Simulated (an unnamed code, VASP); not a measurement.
## Two plane-wave programs on Nb2Cu4Rh7Au3

```
CELL_PARAMETERS angstrom
-3.88824 3.77897 -3.81649
3.86818 3.78861 3.84619
3.92915 -3.80867 -3.88710
ATOMIC_POSITIONS crystal
Cu 0.00805 0.25085 0.76411
Cu 0.51066 0.75562 0.75739
Cu 0.74278 0.99780 0.24599
Cu 0.25215 0.49682 0.24469
Nb 0.98904 0.50593 0.52605
Nb 0.00427 0.76078 0.22890
Rh 0.24399 0.98007 0.74141
Rh 0.48258 0.99454 0.49004
Rh 0.75372 0.49048 0.74882
Rh 0.50566 0.24337 0.24480
Rh 0.00502 0.99374 0.00488
Rh 0.50494 0.50904 0.00802
Rh 0.25922 0.74970 0.99908
Au 0.24647 0.26548 0.50878
Au 0.73832 0.75989 0.49861
Au 0.75739 0.24693 0.00369
```

Alike in both runs: functional PBEsol; k mesh 3 × 3 × 3; occupations gaussian, width 0.1 eV; no spin polarisation.

The unnamed code relaxed the structure, and its values are those at the end. VASP's run is a single point on that final structure, the one shown.

|  | VASP | unnamed code |
| --- | --- | --- |
| version | VASP 6.6.1 | unnamed code |
| potentials or method | VASP PAW PBE potentials, release 64 (Cu, Nb_sv, Rh_pv, Au) | scalar-relativistic, plane waves, PAW |
| plane-wave cutoff (eV) | 520 | 420 |
| valence electrons in the cell | 208 | 278 |

VASP gave:

- gap on the k mesh at the Fermi level (eV): none
- pressure (GPa): 0.0
- rms of the force components (eV/Å): 0.013

Q: Estimate the unnamed code's values.

A: gap on the k mesh at the Fermi level (eV): none; pressure (GPa): 0.0; rms of the force components (eV/Å): 0.009.

VASP's potentials were made for PBE, not for PBEsol. A gap of «none» marks a metal or a gap that the smearing closes. VASP's potentials hold 208 valence electrons a cell and the unnamed code's 278, so a difference there can come from the potentials and not from the codes.

The k mesh is coarse, so the values compare programs but aren't converged. Neither program's run includes spin-orbit coupling.

How long it took:

|  | unnamed code | VASP |
| --- | --- | --- |
| wall time | 292 s | not given |
| run on | 4 threads | 1 core |
| processor | Arm Neoverse N1 | AMD EPYC 9755 |
| launch command | `dft run input.yaml --threads 4 --pin off --max-ram 9216MiB --backend cpu --events-out ev --progress --plain --runs-dir out` | `mpirun -np 1 vasp_std > vasp.out` |

Each time is that of a single run on a shared host, so it is rough. The unnamed code's time covers its whole relaxation, of 7 steps. The unnamed code was a development build. These times show the scale of the cost.
